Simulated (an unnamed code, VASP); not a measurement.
# One calculation of Sn, two programs

The input INCAR:

```
SYSTEM = Sn
PREC     = Accurate       ! precision mode
ENCUT    = 520            ! plane-wave cutoff, eV
EDIFF    = 1E-6           ! SCF threshold, eV
ISMEAR   = 0              ! smearing method
SIGMA    = 0.15           ! smearing width, eV
LREAL    = .FALSE.        ! projectors in reciprocal space
LASPH    = .TRUE.         ! aspherical terms in the spheres
NELM     = 100            ! most SCF steps
ALGO     = Fast           ! electronic algorithm
ISIF     = 2              ! what is computed and relaxed
LWAVE    = .FALSE.        ! write WAVECAR
LCHARG   = .FALSE.        ! write CHGCAR
GGA      = PE             ! functional
NBANDS   = 21             ! bands
```

File KPOINTS:

```
Automatic mesh
0
G
  12 12 12
  0 0 0
```

POSCAR

```
Sn
1.0
    0.0000000000      3.2131440000      3.2456000000
    3.2456000000      0.0000000000      3.2456000000
    3.2456000000      3.2131440000      0.0000000000
Sn
2
Direct
    0.5000000000      0.5000000000      0.5000000000
    0.7500000000      0.7500000000      0.7500000000
```

Input for the unnamed code:

```yaml
crystal:
  lattice:
    - [0.0, 3.213144, 3.2456]
    - [3.2456, 0.0, 3.2456]
    - [3.2456, 3.213144, 0.0]
  atoms:
    - { symbol: Sn, position: [0.5, 0.5, 0.5] }
    - { symbol: Sn, position: [0.75, 0.75, 0.75] }
basis:
  ecutwfc: 420
kpoints:
  mp_grid: { grid: [12, 12, 12] }
hamiltonian:
  xc: pbe
scf:
  occupations: { method: gaussian, width: 0.15 }
output:
  forces: true
  stress: true
  eigenvalues: true
```

Change from the starting cell: strain -0.0100 x Voigt [0, 1, 0, 0, 0, 0], atoms carried along.

Alike in both runs: task single point; functional PBE; k mesh 12 × 12 × 12; occupations gaussian, width 0.15 eV; no spin polarisation.

|  | VASP | unnamed code |
| --- | --- | --- |
| version | VASP 6.6.1 | unnamed code |
| potentials or method | VASP PAW PBE potentials, release 64 (Sn_d) | scalar-relativistic, plane waves, PAW |
| plane-wave cutoff (eV) | 520 | 420 |
| valence electrons in the cell | 28 | 28 |

|  | VASP | unnamed code | unnamed code less VASP |
| --- | --- | --- | --- |
| gap on the k mesh at the Fermi level (eV) | none | none | - |
| pressure (GPa) | 3.7 | 3.7 | +0.06 |
| traceless stress, the component that is largest in VASP (GPa) | 0.19 | 0.19 | -0.001 |

A gap of «none» marks a metal or a gap that the smearing closes.

Run times:

|  | unnamed code | VASP |
| --- | --- | --- |
| wall time | 5.4 s | not given |
| run on | 1 thread | 1 core |
| processor | Intel Xeon 6975P-C (Granite Rapids) | AMD EPYC 9R45 (Zen 5) |
| launch command | `dft run input.yaml --threads 1 --pin off --max-ram 2560MiB --backend cpu --events-out ev --progress --plain --runs-dir out` | `mpirun -np 1 vasp_std > vasp.out` |

Each time is that of a single run on a host shared with other jobs, which can slow it. A time includes anything else that the run computed. The unnamed code was a development build. These times show the scale of the cost.
